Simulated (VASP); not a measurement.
# Mg8HO8 (a cell with a defect) in VASP: single point with PBE+D3(BJ)

Aim: the single point of Mg8HO8 (a cell with a defect) with PBE+D3(BJ).

Program: VASP 6.6.1. These are calculated values, not measurements. Logs are shortened: lines on timing, memory, paths and dates and some standing lists are left out, and cuts for length are marked.

## 1. The cell of the first run

The cell holds a defect, 17 atoms: a = 5.552 Å, b = 5.552 Å, c = 5.552 Å, α = 60.00°, β = 60.00°, γ = 60.00°.

## 2. Single point, PBE+D3(BJ)

INCAR

```
  PREC = Accurate
  ENCUT = 520
  EDIFF = 1E-6
  ISMEAR = 0
  SIGMA = 0.05
  LREAL = False
  LASPH = True
  NELM = 120
  ALGO = Normal
  ISIF = 2
  LWAVE = False
  LCHARG = False
  GGA = PE
  IVDW = 12
  NBANDS = 46
  NELECT = 64.0
  GGA_COMPAT = False
```

KPOINTS

```
regular mesh
0
Gamma
  3 3 3
```

POSCAR

```
Mg8HO8
1.0
    0.0000000000      3.9260000000      3.9260000000
    3.9260000000      0.0000000000      3.9260000000
    3.9260000000      3.9260000000      0.0000000000
Mg O H
8 8 1
Direct
   -0.0329579725     -0.0100290372      0.0131535914
    0.0012646460      0.0008028528      0.4966133469
   -0.0015905502      0.4937326796      0.0094094498
    0.0017775089      0.4969369587      0.5002989047
    0.5297631177     -0.0100063678      0.0131049414
    0.5056814824     -0.0116725675      0.5002747071
    0.5007659195      0.5013813041     -0.0029648497
    0.5009242231      0.4969356852      0.5003085838
    0.2555559093      0.2465230515      0.2517049159
    0.2519261335      0.2335313296      0.7626288844
    0.2517054254      0.7636631431      0.2328605451
    0.2458560876      0.7473502292      0.7519447275
    0.7461619969      0.2465112073      0.2517277127
    0.7508056546      0.2512198166      0.7470983189
    0.7514593734      0.7329300815      0.2640938614
    0.7548104941      0.7473609272      0.7519212939
    0.2757549669      0.0332534386     -0.0847727967
```

Potentials or basis: VASP PAW PBE potentials, release 64 (Mg, O, H).

Run with:

```bash
> cat potpaw_PBE.64/Mg/POTCAR potpaw_PBE.64/O/POTCAR potpaw_PBE.64/H/POTCAR > POTCAR
> mpirun -np 1 vasp_std > vasp.out
```

OUTCAR:

```text
PREC = Accurate
   ENCUT = 520
   EDIFF = 1E-6
   ISMEAR = 0
   LREAL = False
   LASPH = True
   NELM = 120
   ISIF = 2
   GGA = PE
   IVDW = 12
   NELECT = 64.0
 IVDW          = 12

 ion  position               nearest neighbor table
   1  0.967  0.990  0.013-  17 1.62  15 1.86  14 1.90  13 1.95  12 1.98  11 1.99  10 2.08   5 2.43
                             6 2.64   3 2.68   7 2.72   4 2.73   2 2.75   2 2.82   4 2.84   7 2.84
   2  0.001  0.001  0.497-  16 1.96  12 1.96  13 1.96   9 1.96  14 1.97  11 1.97   3 2.72   5 2.75
                             1 2.75   4 2.77   8 2.77   6 2.78   6 2.78   8 2.79   4 2.79   1 2.82
   3  0.998  0.494  0.009-  15 1.94   9 1.96  13 1.96  12 1.97  16 1.97  10 1.99   1 2.68   5 2.68
                             2 2.72   4 2.74   8 2.74   7 2.78   7 2.78   8 2.81   4 2.81   2 2.83
   4  0.002  0.497  0.500-  15 1.91  14 1.95   9 1.96  16 1.97  10 2.01  11 2.03   1 2.73   6 2.74
                             3 2.74   2 2.77   7 2.77   8 2.77   8 2.78   7 2.78   2 2.79   3 2.81
   5  0.530  0.990  0.013-  17 1.62  15 1.86  14 1.90   9 1.95  16 1.98  11 1.99  10 2.08   1 2.43
                             6 2.64   3 2.68   7 2.72   8 2.73   2 2.75   2 2.82   8 2.84   7 2.84
   6  0.506  0.988  0.500-  15 1.93  13 1.96   9 1.96  16 1.97  12 1.97  10 1.99  17 2.08   1 2.64
                             5 2.64   7 2.73   4 2.74   8 2.74   2 2.78   2 2.78   8 2.81   4 2.81
   7  0.501  0.501  0.997-  11 1.96  12 1.96  14 1.96  16 1.96   9 1.96  13 1.96   1 2.72   5 2.72
                             6 2.73   8 2.77   4 2.77   3 2.78   3 2.78   4 2.78   8 2.78   6 2.82
   8  0.501  0.497  0.500-  15 1.91  14 1.95  13 1.96  12 1.97  10 2.01  11 2.03   5 2.73   6 2.74
                             3 2.74   2 2.77   7 2.77   4 2.77   4 2.78   7 2.78   2 2.79   3 2.81
   9  0.256  0.247  0.252-   5 1.95   6 1.96   4 1.96   3 1.96   2 1.96   7 1.96
  10  0.252  0.234  0.763-  17 1.00   3 1.99   6 1.99   8 2.01   4 2.01   5 2.08   1 2.08
  11  0.252  0.764  0.233-   7 1.96   2 1.97   1 1.99   5 1.99   4 2.03   8 2.03
  12  0.246  0.747  0.752-   2 1.96   7 1.96   6 1.97   3 1.97   8 1.97   1 1.98
  13  0.746  0.247  0.252-   1 1.95   6 1.96   8 1.96   3 1.96   2 1.96   7 1.96
  14  0.751  0.251  0.747-   5 1.90   1 1.90   8 1.95   4 1.95   7 1.96   2 1.97
  15  0.751  0.733  0.264-   1 1.86   5 1.86   4 1.91   8 1.91   6 1.93   3 1.94
  16  0.755  0.747  0.752-   2 1.96   7 1.96   6 1.97   3 1.97   4 1.97   5 1.98
  17  0.276  0.033  0.915-  10 1.00   5 1.62   1 1.62   6 2.08

  LATTYP: Found a face centered cubic cell.
 ALAT       =     7.8520000000

  Lattice vectors:

 A1 = (   0.0000000000,   3.9260000000,   3.9260000000)
 A2 = (   3.9260000000,   0.0000000000,   3.9260000000)
 A3 = (   3.9260000000,   3.9260000000,   0.0000000000)

Analysis of symmetry for initial positions (statically):
=====================================================================
[... 156 lines left out ...]
   EMIN   =  10.00;   EMAX   =-10.00  energy-range for DOS
   EFERMI =   0.00;   METHOD = LEGACY
   ISMEAR =     0;   SIGMA  =   0.05  broadening in eV -4-tet -1-fermi 0-gaus
   EFERMI_NEDOS =   21; number of points for ismear=-14 and -15
   IALGO  =     38    algorithm
   IMIX   =      4    mixing-type and parameters
     AMIX     =   0.40;   BMIX     =  1.00
     AMIX_MAG =   1.60;   BMIX_MAG =  1.00
  volume/ion in A,a.u.               =       7.12        48.04
  Fermi-wavevector in a.u.,A,eV,Ry     =   1.323857  2.501728 23.845548  1.752598
  Thomas-Fermi vector in A             =   2.453435
   LORBIT       =      0    0 simple, 1 ext, 2 COOP (PROOUT), +10 PAW based schemes
   GGA     = PE    functional components
   LHFCALC =     F    Hartree Fock is set to
   AEXX    =    0.0000 exact exchange contribution
   IVDW    =    12    specifies the selected vdW correction
   LEPSILON=     F    determine dielectric tensor
   LRPA    =     F    only Hartree local field effects (RPA)
 non-spin polarized calculation
 Gauss-broadening in eV      SIGMA  =   0.05
  energy-cutoff  :      520.00
  volume of cell :      121.03
 maximum number of plane-waves:      3287
 NGX is ok and might be reduce to    42

 number of electron      64.0000003 magnetization

 Free energy of the ion-electron system (eV)
  ---------------------------------------------------
  ext. energy  EPLUGINS =         0.00000000
  ---------------------------------------------------
  free energy    TOTEN  =       -98.15753605 eV

  energy without entropy =      -98.15753605  energy(sigma->0) =      -98.15753605

 E-fermi :   5.3630     XC(G=0): -12.1057

 val. band max:        5.1043607701   @ k =   0.0000   0.0000   0.0000
 cond. band min:      11.1771522883   @ k =   0.0000   0.0000   0.0000
 fundamental gap:      6.0727915183
 Fermi energy:         5.3629931044

 k-point     1 :       0.0000    0.0000    0.0000
  band No.  band energies     occupation
      1     -15.5356      2.00000
      2     -12.8446      2.00000
      3     -11.6297      2.00000
      4     -11.4501      2.00000
      5     -11.1993      2.00000
      6     -11.1858      2.00000
[... 647 lines left out ...]
     43      17.4991      0.00000
     44      17.8671      0.00000
 [bands above 44 left out]

------------------------ aborting loop because EDIFF is reached ----------------------------------------

 Edisp (eV)   -6.05534

 E8    (eV) :    -2.3545

  FORCE on cell =-STRESS in cart. coord.  units (eV):
  Direction    XX          YY          ZZ          XY          YZ          ZX
  --------------------------------------------------------------------------------------
  -------------------------------------------------------------------------------------
  Total      30.83747    35.04348    35.04665     0.49100     5.50300    -0.48962
  in kB     408.23334   463.91343   463.95537     6.49990    72.84993    -6.48171
  external pressure =      445.37 kB  Pullay stress =        0.00 kB

 VOLUME and BASIS-vectors are now :
 -----------------------------------------------------------------------------
  energy-cutoff  :      520.00
  volume of cell :      121.03
      direct lattice vectors                 reciprocal lattice vectors
     0.000000000  3.926000000  3.926000000    -0.127356088  0.127356088  0.127356088
     3.926000000  0.000000000  3.926000000     0.127356088 -0.127356088  0.127356088
     3.926000000  3.926000000  0.000000000     0.127356088  0.127356088 -0.127356088

 POSITION                                       TOTAL-FORCE (eV/Angst)
 -----------------------------------------------------------------------------------
      3.93827      3.84825      7.68323         0.032258      0.018399     -0.031283
      1.95286      1.95467      0.00812         0.025516      0.007760     -0.005900
      1.97534      3.95670      5.85815         0.034188      0.001519     -0.003094
      3.91515      1.97115      1.95795         0.005743     -0.016479     -0.023137
      3.93816      2.13130      5.96657         0.034207      0.040212     -0.017829
      5.84425      3.94938      5.86548        -0.030210     -0.008782      0.006118
[... 9 lines left out ...]
      5.88618      5.91543      5.89753         0.025018     -0.007295     -0.013347
      3.72374      4.67580      1.21317        -0.223833     -0.024053      0.018078
 -----------------------------------------------------------------------------------
    total drift:                                0.000596     -0.000488      0.000485

  FREE ENERGIE OF THE ION-ELECTRON SYSTEM (eV)
  ---------------------------------------------------
  free  energy   TOTEN  =      -104.2128773792 eV

  energy  without entropy=     -104.2128773792  energy(sigma->0) =     -104.21287738
```

OSZICAR:

```text
N       E                     dE             d eps       ncg     rms          rms(c)
DAV:   1     0.323437681253E+03    0.32344E+03   -0.33301E+04  1336   0.131E+03
DAV:   2    -0.921360394730E+02   -0.41557E+03   -0.40441E+03  1638   0.294E+02
DAV:   3    -0.110453923899E+03   -0.18318E+02   -0.18247E+02  1634   0.621E+01
DAV:   4    -0.110563969201E+03   -0.11005E+00   -0.10995E+00  1560   0.548E+00
DAV:   5    -0.110564561459E+03   -0.59226E-03   -0.59218E-03  1500   0.405E-01    0.209E+01
DAV:   6    -0.983114716027E+02    0.12253E+02   -0.39933E+01  1554   0.307E+01    0.576E+00
DAV:   7    -0.982303627319E+02    0.81109E-01   -0.20557E+00  1536   0.622E+00    0.399E+00
DAV:   8    -0.981806224070E+02    0.49740E-01   -0.34850E-01  1500   0.382E+00    0.102E+00
DAV:   9    -0.981583181908E+02    0.22304E-01   -0.50086E-02  1616   0.130E+00    0.376E-01
DAV:  10    -0.981577066748E+02    0.61152E-03   -0.25267E-02  1512   0.841E-01    0.162E-01
DAV:  11    -0.981574574474E+02    0.24923E-03   -0.15768E-03  1508   0.256E-01    0.633E-02
DAV:  12    -0.981575552855E+02   -0.97838E-04   -0.53505E-04  1544   0.125E-01    0.325E-02
DAV:  13    -0.981575382502E+02    0.17035E-04   -0.10485E-04  1494   0.589E-02    0.135E-02
DAV:  14    -0.981575368139E+02    0.14363E-05   -0.41088E-05  1544   0.346E-02    0.666E-03
DAV:  15    -0.981575360544E+02    0.75952E-06   -0.28671E-06  1252   0.108E-02
   1 F= -.10421288E+03 E0= -.10421288E+03  d E =-.250840E-14
```

Run time: 1.8 min. Hardware: 1 thread of Intel Xeon (Emerald Rapids), shared host; peak memory 0.29 GiB.

What came out:

```yaml
Free_energy: -104.2129 eV
Largest_force: 0.226 eV/Å
Dispersion_energy_per_atom: -0.356 eV
```

Forces in eV/Å, atoms in the order of the input:
```
Mg   0.032  0.018 -0.031
Mg   0.026  0.008 -0.006
Mg   0.034  0.002 -0.003
Mg   0.006 -0.016 -0.023
Mg   0.034  0.040 -0.018
Mg  -0.030 -0.009  0.006
Mg  -0.001  0.011 -0.010
Mg   0.006  0.022  0.019
O    0.008 -0.005 -0.014
O    0.027 -0.120  0.115
O    0.007  0.027 -0.026
O    0.025  0.011  0.009
O    0.008  0.012  0.007
O    0.012  0.010 -0.007
O    0.005  0.020 -0.023
O    0.025 -0.007 -0.013
H   -0.224 -0.024  0.018
```

Caveat: the k points lie up to 0.46 Å⁻¹ apart; the cell carries a net charge on a neutralising background, which shifts energy and pressure; the cell is charged against a uniform background, so pressure and absolute levels hang on convention.
